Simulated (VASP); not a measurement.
# Al3Au5 (R-3m) in VASP: single point with PBE

Aim: the single point of Al3Au5 with PBE.

Everything below comes from runs of VASP 6.6.1. Logs are shortened: lines on timing, memory, paths and dates and some standing lists are left out, and cuts for length are marked.

## (1) The cell of the first run

The structure is trigonal, space group R-3m (No. 166). Conventional cell: a = 5.971 Å, b = 5.971 Å, c = 13.322 Å, α = 90.00°, β = 90.00°, γ = 120.00°. Within 3.7 Å of Al (site symmetry 2/m) lie 8 Au at 2.81 to 2.99 Å and 4 Al at 2.99 Å. Au (site symmetry 2/m) has 4 Al at 2.81 Å and 8 Au at 2.81 to 2.99 Å within 3.7 Å. Au (site symmetry -3m) has 6 Au at 2.81 Å and 6 Al at 2.99 Å within 3.7 Å. Within 3.7 Å of Au (site symmetry -3m) lie 6 Al at 2.81 Å and 6 Au at 2.99 Å.

## (2) Single point, PBE

Input file INCAR:

```
PREC = Accurate
ENCUT = 500
EDIFF = 1E-6
ISMEAR = 1
SIGMA = 0.1
LREAL = False
LASPH = True
NELM = 120
ALGO = Normal
ISIF = 2
LWAVE = False
LCHARG = True
GGA = PE
LELF = True
LVHAR = True
NBANDS = 42
GGA_COMPAT = False
```

Input file KPOINTS:

```
regular mesh
0
Gamma
  5 5 5
```

Input file POSCAR:

```
Al3Au5
1.0
    0.0000000000      4.2223697686      4.2223697686
    4.2223697686      0.0000000000      4.2223697686
    3.9712545152      3.9712545152      0.2511152534
Al Au
3 5
Direct
    0.0000000000      0.0000000000      0.0000000000
    0.5000000000      0.0000000000      0.0000000000
    0.5000000000      0.5000000000      0.0000000000
    0.0000000000      0.0000000000      0.5000000000
    0.0000000000      0.5000000000      0.0000000000
    0.0000000000      0.5000000000      0.5000000000
    0.5000000000      0.0000000000      0.5000000000
    0.5000000000      0.5000000000      0.5000000000
```

Potentials or basis: VASP PAW PBE potentials, release 64 (Al, Au).

Command:

```bash
$ cat potpaw_PBE.64/Al/POTCAR potpaw_PBE.64/Au/POTCAR > POTCAR
$ mpirun -np 1 vasp_std > vasp.out
```

OUTCAR:

```text
PREC = Accurate
   ENCUT = 500
   EDIFF = 1E-6
   ISMEAR = 1
   LREAL = False
   LASPH = True
   NELM = 120
   ISIF = 2
   GGA = PE

 ion  position               nearest neighbor table
   1  0.000  0.000  0.000-   4 2.81   4 2.81   6 2.81   7 2.81   6 2.81   7 2.81   3 2.99   5 2.99
                             5 2.99   2 2.99   3 2.99   2 2.99
   2  0.500  0.000  0.000-   7 2.81   4 2.81   7 2.81   8 2.81   8 2.81   4 2.81   3 2.99   5 2.99
                             1 2.99   1 2.99   3 2.99   5 2.99
   3  0.500  0.500  0.000-   8 2.81   6 2.81   7 2.81   8 2.81   7 2.81   6 2.81   1 2.99   2 2.99
                             2 2.99   1 2.99   5 2.99   5 2.99
   4  0.000  0.000  0.500-   1 2.81   1 2.81   2 2.81   5 2.81   5 2.81   2 2.81   7 2.99   6 2.99
                             8 2.99   6 2.99   7 2.99   8 2.99
   5  0.000  0.500  0.000-   6 2.81   4 2.81   6 2.81   8 2.81   4 2.81   8 2.81   1 2.99   2 2.99
                             1 2.99   2 2.99   3 2.99   3 2.99
   6  0.000  0.500  0.500-   5 2.81   1 2.81   3 2.81   5 2.81   1 2.81   3 2.81   8 2.99   4 2.99
                             7 2.99   4 2.99   7 2.99   8 2.99
   7  0.500  0.000  0.500-   2 2.81   1 2.81   2 2.81   3 2.81   3 2.81   1 2.81   8 2.99   6 2.99
                             8 2.99   4 2.99   4 2.99   6 2.99
   8  0.500  0.500  0.500-   3 2.81   2 2.81   3 2.81   5 2.81   2 2.81   5 2.81   7 2.99   4 2.99
                             7 2.99   4 2.99   6 2.99   6 2.99

  LATTYP: Found a trigonal (rhomboedric) cell.
 ALAT       =     5.6218132057
 COS(alpha) =     0.4358953182

  Lattice vectors:

 A1 = (   3.9712545152,  -0.2511152534,  -3.9712545152)
 A2 = (  -0.2511152534,   3.9712545152,  -3.9712545152)
 A3 = (   3.9712545152,   3.9712545152,   0.2511152534)

Analysis of symmetry for initial positions (statically):
=====================================================================
 Subroutine PRICEL returns:
 Original cell was already a primitive cell.

 Routine SETGRP: Setting up the symmetry group for a
 trigonal (rhombohedral) supercell.

 Subroutine GETGRP returns: Found 12 space group operations
 (whereof  4 operations were pure point group operations)
 out of a pool of 12 trial point group operations.

The static configuration has the point symmetry C_2h.
 The point group associated with its full space group is D_3d.

Analysis of symmetry for dynamics (positions and initial velocities):
=====================================================================
 Subroutine PRICEL returns:
 Original cell was already a primitive cell.

 Routine SETGRP: Setting up the symmetry group for a
 trigonal (rhombohedral) supercell.

 Subroutine GETGRP returns: Found 12 space group operations
 (whereof  4 operations were pure point group operations)
 out of a pool of 12 trial point group operations.

The dynamic configuration has the point symmetry C_2h.
 The point group associated with its full space group is D_3d.

 Subroutine INISYM returns: Found 12 space group operations
 (whereof  4 operations are pure point group operations),
 and found     1 'primitive' translations

----------------------------------------------------------------------------------------

                                     Primitive cell

  volume of cell :     137.1253

  direct lattice vectors                    reciprocal lattice vectors
     0.000000000  4.222369769  4.222369769    -0.122283092  0.114550737  0.122283092
     4.222369769  0.000000000  4.222369769     0.114550737 -0.122283092  0.122283092
     3.971254515  3.971254515  0.251115253     0.130015447  0.130015447 -0.130015447

  length of vectors
     5.971332592  5.971332592  5.621813206     0.207432352  0.207432352  0.225193360

  position of ions in fractional coordinates (direct lattice)
     0.000000000  0.000000000  0.000000000
     0.500000000  0.000000000  0.000000000
     0.500000000  0.500000000  0.000000000
     1.000000000  1.000000000  0.500000000
     0.000000000  0.500000000  0.000000000
     1.000000000  0.500000000  0.500000000
     0.500000000  1.000000000  0.500000000
     0.500000000  0.500000000  0.500000000

  ion indices of the primitive-cell ions
   primitive index   ion index
                 1           1
                 2           2
                 3           3
                 4           4
                 5           5
                 6           6
                 7           7
                 8           8

----------------------------------------------------------------------------------------

 KPOINTS: regular mesh

Automatic generation of k-mesh.
 Grid dimensions read from file:
 generate k-points for:    5    5    5

 Generating k-lattice:

  Cartesian coordinates                     Fractional coordinates (reciprocal lattice)
    -0.024456618  0.022910147  0.024456618     0.200000000  0.000000000 -0.000000000
     0.022910147 -0.024456618  0.024456618     0.000000000  0.200000000 -0.000000000
     0.026003089  0.026003089 -0.026003089     0.000000000  0.000000000  0.200000000

  Length of vectors
     0.041486470  0.041486470  0.045038672

  Shift w.r.t. Gamma in fractional coordinates (k-lattice)
     0.000000000  0.000000000  0.000000000

 Subroutine IBZKPT returns following result:
 ===========================================

 Found     19 irreducible k-points:

 Following reciprocal coordinates:
            Coordinates               Weight
  0.000000  0.000000  0.000000      1.000000
  0.200000  0.000000  0.000000      6.000000
  0.400000  0.000000 -0.000000      6.000000
  0.200000  0.200000  0.000000      6.000000
  0.400000  0.200000 -0.000000     12.000000
 -0.400000  0.200000 -0.000000     12.000000
[... 11 lines left out ...]
  0.000000  0.000000  0.400000      2.000000
 -0.200000  0.000000  0.400000      6.000000
   k-points           NKPTS =     19   k-points in BZ     NKDIM =     19   number of bands    NBANDS=     42
   number of dos      NEDOS =    301   number of ions     NIONS =      8
   total plane-waves  NPLWV =  96768
   dimension x,y,z NGX =    48 NGY =   48 NGZ =   42
   dimension x,y,z NGXF=    96 NGYF=   96 NGZF=   84
   ions per type =               3   5
   NGX,Y,Z   is equivalent  to a cutoff of  13.36, 13.36, 12.42 a.u.
   NGXF,Y,Z  is equivalent  to a cutoff of  26.73, 26.73, 24.84 a.u.
 SYSTEM =  unknown system
   PREC   = accura    normal or accurate (medium, high low for compatibility)
   ISTART =      0    job   : 0-new  1-cont  2-samecut
   ICHARG =      2    charge: 1-file 2-atom 10-const
   ISPIN  =      1    spin polarized calculation?
   LNONCOLLINEAR =      F non collinear calculations
   LSORBIT =      F    spin-orbit coupling
   LASPH  =      T    aspherical Exc in radial PAW
   ENCUT  =  500.0 eV  36.75 Ry    6.06 a.u.  10.89 10.89 10.25*2*pi/ulx,y,z
   NELM   =    120;   NELMIN=  2; NELMDL= -5     # of ELM steps
   EDIFF  = 0.1E-05   stopping-criterion for ELM
   LREAL  =      F    real-space projection
   EDIFFG = 0.1E-04   stopping-criterion for IOM
   NSW    =      0    number of steps for IOM
   IBRION =     -1    ionic relax: 0-MD 1-quasi-New 2-CG
   NFREE  =      0    steps in history (QN), initial steepest desc. (CG)
   ISIF   =      2    stress and relaxation
   ISYM   =      2    0-nonsym 1-usesym 2-fastsym
   POTIM  = 0.5000    time-step for ionic-motion
   TEBEG  =    0.0;   TEEND  =   0.0 temperature during run
   PSTRESS=    0.0 pullay stress
   NELECT =      64.0000    total number of electrons
   NUPDOWN=      -1.0000    fix difference up-down
   EMIN   =  10.00;   EMAX   =-10.00  energy-range for DOS
   EFERMI =   0.00;   METHOD = LEGACY
   ISMEAR =     1;   SIGMA  =   0.10  broadening in eV -4-tet -1-fermi 0-gaus
   EFERMI_NEDOS =   21; number of points for ismear=-14 and -15
   IALGO  =     38    algorithm
   IMIX   =      4    mixing-type and parameters
     AMIX     =   0.40;   BMIX     =  1.00
     AMIX_MAG =   1.60;   BMIX_MAG =  1.00
  volume/ion in A,a.u.               =      17.14       115.67
  Fermi-wavevector in a.u.,A,eV,Ry     =   1.269879  2.399723 21.940651  1.612592
  Thomas-Fermi vector in A             =   2.402896
   LORBIT       =      0    0 simple, 1 ext, 2 COOP (PROOUT), +10 PAW based schemes
   GGA     = PE    functional components
   LHFCALC =     F    Hartree Fock is set to
   AEXX    =    0.0000 exact exchange contribution
   IVDW    =     0    specifies the selected vdW correction
   LEPSILON=     F    determine dielectric tensor
   LRPA    =     F    only Hartree local field effects (RPA)
 non-spin polarized calculation
 Methfessel and Paxton  Order N= 1 SIGMA  =   0.10
  energy-cutoff  :      500.00
  volume of cell :      137.13
 maximum number of plane-waves:      3495
 NGX is ok and might be reduce to    48

 number of electron      64.0000003 magnetization

 Free energy of the ion-electron system (eV)
  ---------------------------------------------------
  ext. energy  EPLUGINS =         0.00000000
  ---------------------------------------------------
  free energy    TOTEN  =       -28.97334915 eV

  energy without entropy =      -28.97662099  energy(sigma->0) =      -28.97443976

 E-fermi :   9.1891     XC(G=0): -11.7000

 val. band max:        9.0608843716   @ k =  -0.2000   0.0000   0.2000
 cond. band min:       9.2549814213   @ k =  -0.4000   0.2000  -0.0000
 fundamental gap:      0.1940970497
 Fermi energy:         9.1890875038

 k-point     1 :       0.0000    0.0000    0.0000
  band No.  band energies     occupation
      1      -1.5230      2.00000
      2       1.4386      2.00000
      3       1.6214      2.00000
      4       1.6214      2.00000
      5       2.1870      2.00000
      6       2.1870      2.00000
[... 34 lines left out ...]
     41      14.5742      0.00000
     42      15.5907      0.00000
[... 769 lines left out ...]
      2       1.0062      2.00000
      3       1.7551      2.00000
      4       2.2747      2.00000
      5       2.3995      2.00000
      6       2.6563      2.00000
[... 34 lines left out ...]
     41      15.1758      0.00000
     42      15.2299      0.00000

------------------------ aborting loop because EDIFF is reached ----------------------------------------

  FORCE on cell =-STRESS in cart. coord.  units (eV):
  Direction    XX          YY          ZZ          XY          YZ          ZX
  --------------------------------------------------------------------------------------
  -------------------------------------------------------------------------------------
  Total       -0.1720804     -0.1720804     -0.1720804     -0.0284456      0.0284456      0.0284456
  in kB       -2.0105936     -2.0105936     -2.0105936     -0.3323598      0.3323598      0.3323598
  external PRESSURE =      -2.0105936 kB  Pullay stress =       0.0000000 kB

 VOLUME and BASIS-vectors are now :
 -----------------------------------------------------------------------------
  energy-cutoff  :      500.00
  volume of cell :      137.13
      direct lattice vectors                 reciprocal lattice vectors
     0.000000000  4.222369769  4.222369769    -0.122283092  0.114550737  0.122283092
     4.222369769  0.000000000  4.222369769     0.114550737 -0.122283092  0.122283092
     3.971254515  3.971254515  0.251115253     0.130015447  0.130015447 -0.130015447

 POSITION                                       TOTAL-FORCE (eV/Angst)
 -----------------------------------------------------------------------------------
      0.00000      0.00000      0.00000         0.000000     -0.000000     -0.000000
      0.00000      2.11118      2.11118         0.000000     -0.000000      0.000000
      2.11118      2.11118      4.22237         0.000000     -0.000000      0.000000
      1.98563      1.98563      0.12556         0.000000      0.000000     -0.000000
      2.11118      0.00000      2.11118        -0.000000     -0.000000      0.000000
      4.09681      1.98563      2.23674         0.000000     -0.000000      0.000000
      1.98563      4.09681      2.23674         0.000000     -0.000000     -0.000000
      4.09681      4.09681      4.34793        -0.000000     -0.000000      0.000000
 -----------------------------------------------------------------------------------
    total drift:                               -0.000000     -0.000000      0.000000

  FREE ENERGIE OF THE ION-ELECTRON SYSTEM (eV)
  ---------------------------------------------------
  free  energy   TOTEN  =       -28.9733491507 eV

  energy  without entropy=      -28.9766209860  energy(sigma->0) =      -28.97443976
```

Run time: 1.8 min. Hardware: 1 thread of Intel Xeon 8481C, shared host; peak memory 0.33 GiB.

What came out:

```yaml
Free_energy: -28.9733 eV
Pressure: -0.2 GPa
Band_gap_on_the_k_mesh: zero (bands 32 and 33 overlap by 2.05 eV)
```

Caveat: spin-orbit coupling is left out, which moves the levels of the heavy elements.

The gap in the log of VASP goes by the Fermi energy; the results here count the filled bands.